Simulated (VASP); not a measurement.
# CdI2 (P-3m1) in VASP: relaxation of cell and atoms with PBE+D4

Aim: the relaxation of cell and atoms of CdI2 with PBE+D4.

All numbers are computed with VASP 6.6.1; they aren't measurements. Logs are shortened: lines on timing, memory, paths and dates and some standing lists are left out, and cuts for length are marked.

## (1) The cell of the first run

It takes space group P-3m1 (No. 164, trigonal). Conventional cell: a = 4.244 Å, b = 4.244 Å, c = 20.496 Å, α = 90.00°, β = 90.00°, γ = 120.00°. Within 3.9 Å of Cd (site symmetry 3m) lie 6 I at 3.00 Å. Within 3.9 Å of Cd (site symmetry -3m) lie 6 I at 3.00 Å. Within 3.9 Å of I (site symmetry 3m) lie 3 Cd at 3.00 Å. I (site symmetry 3m) has 3 Cd at 3.00 Å within 3.9 Å. Within 3.9 Å of I (site symmetry 3m) lie 3 Cd at 3.00 Å.

## (2) Relaxation of cell and atoms, PBE+D4

Input file INCAR:

```
PREC     = Accurate       # precision mode
ENCUT    = 500            # plane-wave cutoff, eV
EDIFF    = 1E-7           # SCF threshold, eV
ISMEAR   = -1             # smearing method
SIGMA    = 0.02           # smearing width, eV
LREAL    = False          # projectors in reciprocal space
LASPH    = True           # aspherical terms in the spheres
NELM     = 120            # most SCF steps
ALGO     = Normal         # electronic algorithm
ISIF     = 3              # what is computed and relaxed
LWAVE    = False          # write WAVECAR
LCHARG   = False          # write CHGCAR
GGA      = PE             # functional
IVDW     = 13             # dispersion correction
IBRION   = 2              # ionic algorithm
NSW      = 80             # ionic steps
EDIFFG   = -0.005         # ionic threshold
GGA_COMPAT= False        
NELMIN   = 4
```

Input file KPOINTS:

```
Automatic mesh
0
Gamma
  6 6 2
```

Input file POSCAR:

```
CdI2
1.0
    4.2435450736      0.0000000000      0.0000000000
   -2.1217725368      3.6750178359      0.0000000000
    0.0000000000      0.0000000000     20.4960241685
Cd I
3 6
Direct
    0.6666666667      0.3333333333      0.3328918573
    0.3333333333      0.6666666667      0.6671081427
    0.0000000000      0.0000000000      0.0000000000
    0.3333333333      0.6666666667      0.0843804861
    0.3333333333      0.6666666667      0.4172592513
    0.6666666667      0.3333333333      0.9156195139
    0.6666666667      0.3333333333      0.5827407487
    0.0000000000      0.0000000000      0.2485355840
    0.0000000000      0.0000000000      0.7514644160
```

Potentials or basis: VASP PAW PBE potentials, release 64 (Cd, I).

Started as:

```
$ cat potpaw_PBE.64/Cd/POTCAR potpaw_PBE.64/I/POTCAR > POTCAR
$ mpirun -np 1 vasp_std > vasp.out
```

OUTCAR:

```text
PREC = Accurate
   ENCUT = 500
   EDIFF = 1E-7
   ISMEAR = -1
   LREAL = False
   LASPH = True
   NELM = 120
   ISIF = 3
   GGA = PE
   IVDW = 13
   IBRION = 2
   NSW = 80
   EDIFFG = -0.005
   NELMIN = 4

 ion  position               nearest neighbor table
   1  0.667  0.333  0.333-   8 3.00   8 3.00   8 3.00   5 3.00   5 3.00   5 3.00
   2  0.333  0.667  0.667-   9 3.00   9 3.00   9 3.00   7 3.00   7 3.00   7 3.00
   3  0.000  0.000  0.000-   4 3.00   6 3.00   6 3.00   4 3.00   6 3.00   4 3.00
   4  0.333  0.667  0.084-   3 3.00   3 3.00   3 3.00
   5  0.333  0.667  0.417-   1 3.00   1 3.00   1 3.00
   6  0.667  0.333  0.916-   3 3.00   3 3.00   3 3.00
   7  0.667  0.333  0.583-   2 3.00   2 3.00   2 3.00
   8  0.000  0.000  0.249-   1 3.00   1 3.00   1 3.00
   9  0.000  0.000  0.751-   2 3.00   2 3.00   2 3.00

  LATTYP: Found a hexagonal cell.
 ALAT       =     4.2435450736
 C/A-ratio  =     4.8299296492

  Lattice vectors:

 A1 = (   4.2435450736,   0.0000000000,   0.0000000000)
 A2 = (  -2.1217725368,   3.6750178359,   0.0000000000)
 A3 = (   0.0000000000,   0.0000000000,  20.4960241685)

Analysis of symmetry for initial positions (statically):
=====================================================================
 Subroutine PRICEL returns:
 Original cell was already a primitive cell.

 Routine SETGRP: Setting up the symmetry group for a
 hexagonal supercell.

 Subroutine GETGRP returns: Found 12 space group operations
 (whereof 12 operations were pure point group operations)
 out of a pool of 24 trial point group operations.

The static configuration has the point symmetry D_3d.

Analysis of symmetry for dynamics (positions and initial velocities):
=====================================================================
 Subroutine PRICEL returns:
 Original cell was already a primitive cell.

 Routine SETGRP: Setting up the symmetry group for a
 hexagonal supercell.

 Subroutine GETGRP returns: Found 12 space group operations
 (whereof 12 operations were pure point group operations)
 out of a pool of 24 trial point group operations.

The dynamic configuration has the point symmetry D_3d.

 Subroutine INISYM returns: Found 12 space group operations
 (whereof 12 operations are pure point group operations),
 and found     1 'primitive' translations

----------------------------------------------------------------------------------------

                                     Primitive cell

  volume of cell :     319.6376

  direct lattice vectors                    reciprocal lattice vectors
     4.243545074  0.000000000  0.000000000     0.235652027  0.136053761  0.000000000
    -2.121772537  3.675017836  0.000000000     0.000000000  0.272107523  0.000000000
     0.000000000  0.000000000 20.496024168     0.000000000  0.000000000  0.048789950

  length of vectors
     4.243545074  4.243545074 20.496024168     0.272107523  0.272107523  0.048789950

  position of ions in fractional coordinates (direct lattice)
     0.666666667  0.333333333  0.332891857
     0.333333333  0.666666667  0.667108143
     0.000000000  0.000000000  0.000000000
     0.333333333  0.666666667  0.084380486
     0.333333333  0.666666667  0.417259251
     0.666666667  0.333333333  0.915619514
     0.666666667  0.333333333  0.582740749
     0.000000000  0.000000000  0.248535584
     0.000000000  0.000000000  0.751464416

  ion indices of the primitive-cell ions
   primitive index   ion index
                 1           1
                 2           2
                 3           3
                 4           4
                 5           5
                 6           6
                 7           7
                 8           8
                 9           9

----------------------------------------------------------------------------------------

 KPOINTS: Automatic mesh

Automatic generation of k-mesh.
 Grid dimensions read from file:
 generate k-points for:    6    6    2

 Generating k-lattice:

  Cartesian coordinates                     Fractional coordinates (reciprocal lattice)
     0.039275338  0.022675627  0.000000000     0.166666667  0.000000000  0.000000000
     0.000000000  0.045351254  0.000000000     0.000000000  0.166666667  0.000000000
     0.000000000  0.000000000  0.024394975     0.000000000  0.000000000  0.500000000

  Length of vectors
     0.045351254  0.045351254  0.024394975

  Shift w.r.t. Gamma in fractional coordinates (k-lattice)
     0.000000000  0.000000000  0.000000000

 Subroutine IBZKPT returns following result:
 ===========================================

 Found     14 irreducible k-points:

 Following reciprocal coordinates:
            Coordinates               Weight
  0.000000  0.000000  0.000000      1.000000
  0.166667  0.000000  0.000000      6.000000
  0.333333  0.000000  0.000000      6.000000
  0.500000  0.000000  0.000000      3.000000
  0.166667  0.166667  0.000000      6.000000
  0.333333  0.166667  0.000000     12.000000
  0.333333  0.333333  0.000000      2.000000
  0.000000  0.000000  0.500000      1.000000
  0.166667  0.000000  0.500000      6.000000
  0.333333  0.000000  0.500000      6.000000
  0.500000  0.000000  0.500000      3.000000
  0.166667  0.166667  0.500000      6.000000
  0.333333  0.166667  0.500000     12.000000
  0.333333  0.333333  0.500000      2.000000
   k-points           NKPTS =     14   k-points in BZ     NKDIM =     14   number of bands    NBANDS=     46
   number of dos      NEDOS =    301   number of ions     NIONS =      9
   total plane-waves  NPLWV = 153600
   dimension x,y,z NGX =    32 NGY =   32 NGZ =  150
   dimension x,y,z NGXF=    64 NGYF=   64 NGZF=  300
   ions per type =               3   6
   NGX,Y,Z   is equivalent  to a cutoff of  12.54, 12.54, 12.17 a.u.
   NGXF,Y,Z  is equivalent  to a cutoff of  25.07, 25.07, 24.33 a.u.
 SYSTEM =  unknown system
   PREC   = accura    normal or accurate (medium, high low for compatibility)
   ISTART =      0    job   : 0-new  1-cont  2-samecut
   ICHARG =      2    charge: 1-file 2-atom 10-const
   ISPIN  =      1    spin polarized calculation?
   LNONCOLLINEAR =      F non collinear calculations
   LSORBIT =      F    spin-orbit coupling
   LASPH  =      T    aspherical Exc in radial PAW
   ENCUT  =  500.0 eV  36.75 Ry    6.06 a.u.   7.74  7.74 37.37*2*pi/ulx,y,z
   NELM   =    120;   NELMIN=  4; NELMDL= -5     # of ELM steps
   EDIFF  = 0.1E-06   stopping-criterion for ELM
   LREAL  =      F    real-space projection
   EDIFFG = -.5E-02   stopping-criterion for IOM
   NSW    =     80    number of steps for IOM
   IBRION =      2    ionic relax: 0-MD 1-quasi-New 2-CG
   NFREE  =      1    steps in history (QN), initial steepest desc. (CG)
   ISIF   =      3    stress and relaxation
   ISYM   =      2    0-nonsym 1-usesym 2-fastsym
   POTIM  = 0.5000    time-step for ionic-motion
   TEBEG  =    0.0;   TEEND  =   0.0 temperature during run
   PSTRESS=    0.0 pullay stress
   NELECT =      78.0000    total number of electrons
   NUPDOWN=      -1.0000    fix difference up-down
   EMIN   =  10.00;   EMAX   =-10.00  energy-range for DOS
   EFERMI =   0.00;   METHOD = LEGACY
   ISMEAR =    -1;   SIGMA  =   0.02  broadening in eV -4-tet -1-fermi 0-gaus
   EFERMI_NEDOS =   21; number of points for ismear=-14 and -15
   IALGO  =     38    algorithm
   IMIX   =      4    mixing-type and parameters
     AMIX     =   0.40;   BMIX     =  1.00
     AMIX_MAG =   1.60;   BMIX_MAG =  1.00
  volume/ion in A,a.u.               =      35.52       239.67
  Fermi-wavevector in a.u.,A,eV,Ry     =   1.023027  1.933241 14.239641  1.046584
  Thomas-Fermi vector in A             =   2.156738
   LORBIT       =      0    0 simple, 1 ext, 2 COOP (PROOUT), +10 PAW based schemes
   GGA     = PE    functional components
   LHFCALC =     F    Hartree Fock is set to
   AEXX    =    0.0000 exact exchange contribution
   IVDW    =    13    specifies the selected vdW correction
   LEPSILON=     F    determine dielectric tensor
   LRPA    =     F    only Hartree local field effects (RPA)
 conjugate gradient relaxation of ions
 non-spin polarized calculation
  energy-cutoff  :      500.00
  volume of cell :      319.64
 maximum number of plane-waves:      8162
 NGX is ok and might be reduce to    32

--------------------------------------- Ionic step        1  -------------------------------------------

 number of electron      77.9999994 magnetization

 Free energy of the ion-electron system (eV)
  ---------------------------------------------------
  ext. energy  EPLUGINS =         0.00000000
  ---------------------------------------------------
  free energy    TOTEN  =       -16.44784262 eV

  energy without entropy =      -16.44784262  energy(sigma->0) =      -16.44784262

------------------------ aborting loop because EDIFF is reached ----------------------------------------

  DFT-D4 for vdW energy calculation

  Edisp (eV):   -3.21889

  FORCE on cell =-STRESS in cart. coord.  units (eV):
  Direction    XX          YY          ZZ          XY          YZ          ZX
  --------------------------------------------------------------------------------------
  -------------------------------------------------------------------------------------
  Total       0.15476     0.15476     0.11549    -0.00000     0.00000     0.00000
  in kB       0.77573     0.77573     0.57888    -0.00000     0.00000     0.00000
  external pressure =        0.71 kB  Pullay stress =        0.00 kB
[... 75 lines left out ...]
  energy  without entropy=      -19.6668653653  energy(sigma->0) =      -19.66686537

--------------------------------------- Ionic step        3  -------------------------------------------

 number of electron      77.9999994 magnetization

 Free energy of the ion-electron system (eV)
  ---------------------------------------------------
  ext. energy  EPLUGINS =         0.00000000
  ---------------------------------------------------
  free energy    TOTEN  =       -16.45387015 eV

  energy without entropy =      -16.45387015  energy(sigma->0) =      -16.45387015

 E-fermi :   2.5296     XC(G=0):  -8.5969

 val. band max:        2.0555225827   @ k =   0.1667   0.0000   0.0000
 cond. band min:       4.2204684946   @ k =   0.5000   0.0000   0.0000
 fundamental gap:      2.1649459119
 Fermi energy:         2.5296490645

 k-point     1 :       0.0000    0.0000    0.0000
  band No.  band energies     occupation
      1     -10.0608      2.00000
      2      -9.9361      2.00000
      3      -9.9341      2.00000
      4      -9.5215      2.00000
      5      -9.5120      2.00000
      6      -9.3515      2.00000
[... 715 lines left out ...]
  FREE ENERGIE OF THE ION-ELECTRON SYSTEM (eV)
  ---------------------------------------------------
  free  energy   TOTEN  =       -19.6668742977 eV

  energy  without entropy=      -19.6668742977  energy(sigma->0) =      -19.66687430

 reached required accuracy - stopping structural energy minimisation
```

Wall time 6 min (1 thread of Intel Xeon Platinum 8488C (Sapphire Rapids), shared host); peak memory 0.49 GiB.

What came out:

```yaml
Free_energy: -19.6669 eV
Relaxed_volume: 35.58 Å³/atom
Relaxed_cell: a = 4.246 Å, b = 4.246 Å, c = 20.506 Å, α = 90.00°, β = 90.00°, γ = 120.00°
Space_group_after_relaxing_to_0.1_Å: P-3m1 (No. 164)
Energy_gained_by_relaxing: 0.0 meV/atom
Ionic_steps: 3
Pressure_after_relaxing: 0.0 GPa
Band_gap_on_the_k_mesh: 2.17 eV (least direct gap 2.30 eV)
Dispersion_energy_per_atom: -0.357 eV
```

Step by step:
```
step  energy change (eV)  largest force (eV/Å)  pressure (GPa)  volume (Å³)
   1              0.0000                0.0133            0.07       319.64
   2             -0.0001                0.0033           -0.02       320.37
   3             -0.0001                0.0013            0.00       320.21
```

Final structure:
```cif
data_structure
_symmetry_space_group_name_H-M 'P 1'
_symmetry_Int_Tables_number 1
_cell_length_a 4.2463
_cell_length_b 4.2463
_cell_length_c 20.5060
_cell_angle_alpha 90.000
_cell_angle_beta 90.000
_cell_angle_gamma 120.000
_cell_volume 320.21
loop_
_atom_site_label
_atom_site_type_symbol
_atom_site_fract_x
_atom_site_fract_y
_atom_site_fract_z
_atom_site_occupancy
Cd1 Cd 0.66667 0.33333 0.33289 1
Cd2 Cd 0.33333 0.66667 0.66711 1
Cd3 Cd 0.00000 0.00000 0.00000 1
I1 I 0.33333 0.66667 0.08441 1
I2 I 0.33333 0.66667 0.41728 1
I3 I 0.66667 0.33333 0.91559 1
I4 I 0.66667 0.33333 0.58272 1
I5 I 0.00000 0.00000 0.24851 1
I6 I 0.00000 0.00000 0.75149 1
```

Levels at points of the mesh, in eV from the valence-band top:
| k point | band 35 | band 36 | band 37 | band 38 | band 39 | band 40 | band 41 | band 42 | band 43 | band 44 |
| --- | --- | --- | --- | --- | --- | --- | --- | --- | --- | --- |
| (0.00, 0.00, 0.00) | -0.13 | -0.04 | -0.04 | -0.04 | -0.04 | 2.41 | 3.34 | 3.34 | 4.44 | 4.51 |
| (0.50, 0.00, 0.00) | -0.61 | -0.39 | -0.38 | -0.26 | -0.13 | 2.17 | 2.47 | 2.58 | 4.75 | 5.05 |
| (0.00, 0.00, 0.50) | -0.12 | -0.11 | -0.11 | -0.01 | -0.01 | 2.75 | 2.76 | 3.61 | 4.46 | 4.47 |
| (0.50, 0.00, 0.50) | -0.49 | -0.43 | -0.31 | -0.21 | -0.21 | 2.21 | 2.31 | 2.68 | 4.88 | 4.93 |

Caveat: spin-orbit coupling is left out, which moves the levels of the heavy elements.
